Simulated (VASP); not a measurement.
## InP: single point with LDA

The system is InP.

```
In P
1.0
     0.00000    2.91350    2.91350
     2.91350    0.00000    2.91350
     2.91350    2.91350    0.00000
In P
1 1
Direct
  0.00000 0.00000 0.00000
  0.25000 0.25000 0.25000
```

```yaml
Program: VASP 6.6.1
Task: single point
Functional: LDA
Potentials_or_basis: VASP PAW LDA potentials, release 64 (In_d, P)
Cutoff: 500 eV
k_mesh: 10 × 10 × 10
Occupations: gaussian, width 0.02 eV
Spin: no spin polarisation
Dipole_correction: no
Further_INCAR_settings: ALGO = Normal; EDIFF = 1e-06; NBANDS = 16
```

| Quantity | Value |
| --- | --- |
| Pressure | 0.0 GPa |
| Band gap on the k mesh | 0.61 eV |

Levels at points of the mesh, in eV from the valence-band top:
| k point | band 6 | band 7 | band 8 | band 9 | band 10 | band 11 | band 12 | band 13 |
| --- | --- | --- | --- | --- | --- | --- | --- | --- |
| (0.00, 0.00, 0.00) | -11.67 | 0.00 | 0.00 | 0.00 | 0.61 | 3.96 | 3.96 | 3.96 |
| (0.50, 0.00, 0.00) | -9.85 | -5.92 | -1.02 | -1.02 | 1.37 | 4.71 | 4.71 | 6.93 |
| (0.50, 0.50, 0.00) | -9.16 | -5.94 | -2.42 | -2.42 | 1.57 | 2.12 | 9.10 | 9.55 |

Run time: 32 s on 1 thread of Intel Xeon 8481C, with other jobs on the host, peak memory 0.17 GiB.

Caveat: semilocal functionals underestimate gaps, and a narrow one can read as zero; spin-orbit coupling is left out, which moves the levels of the heavy elements.
